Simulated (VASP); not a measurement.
A run of VASP 6.6.1 is set up as follows.

The input INCAR:

```
PREC     = Accurate       # precision mode
ENCUT    = 520            # plane-wave cutoff, eV
EDIFF    = 1E-6           # SCF threshold, eV
ISMEAR   = 0              # smearing method
SIGMA    = 0.1            # smearing width, eV
LREAL    = F              # projectors in reciprocal space
LASPH    = T              # aspherical terms in the spheres
NELM     = 80             # most SCF steps
ALGO     = Normal         # electronic algorithm
ISIF     = 2              # what is computed and relaxed
LWAVE    = F              # write WAVECAR
LCHARG   = F              # write CHGCAR
GGA      = PE             # functional
NBANDS   = 36             # bands
```

Contents of KPOINTS:

```
regular mesh
0
Gamma
  6 6 6
```

The input POSCAR:

```
Pb3Cl2
1.0
    6.0045291397      0.0000000000      0.0000000000
   -3.0022645698      5.2000747727      0.0000000000
    0.0000000000      0.0000000000      8.8007919477
Pb Cl
3 2
Direct
    0.6835417524      0.6835417524      0.5000000000
    0.3164582476      0.0000000000      0.5000000000
    0.0000000000      0.3164582476      0.5000000000
    0.0000000000      0.0000000000      0.2338018575
    0.0000000000      0.0000000000      0.7661981425
```

Potentials or basis: VASP PAW PBE potentials, release 64 (Pb_d, Cl).

Run with:

```bash
$ cat potpaw_PBE.64/Pb_d/POTCAR potpaw_PBE.64/Cl/POTCAR > POTCAR
$ mpirun -np 1 vasp_std > vasp.out
```

Problem. Estimate the band gap on the k mesh.

Solution. Zero (bands 28 and 29 overlap by 1.59 eV).

Problem. Estimate the pressure.

Solution. 0.0 GPa.

Forces on the atoms (eV/Å):
```
Pb   0.001  0.002  0.000
Pb  -0.002  0.000  0.000
Pb   0.001 -0.002  0.000
Cl   0.000  0.000  0.002
Cl   0.000  0.000 -0.002
```

Caveat: spin-orbit coupling is left out, which moves the levels of the heavy elements; this functional lacks dispersion, which binds layers or chains, so the pressure and a relaxed spacing across them are unreliable.

Time and hardware: the PBE single point behind this (5 atoms in its input) took 7.7 min of wall time on one MPI rank of virtual AMD Turin. The host was shared with other jobs.
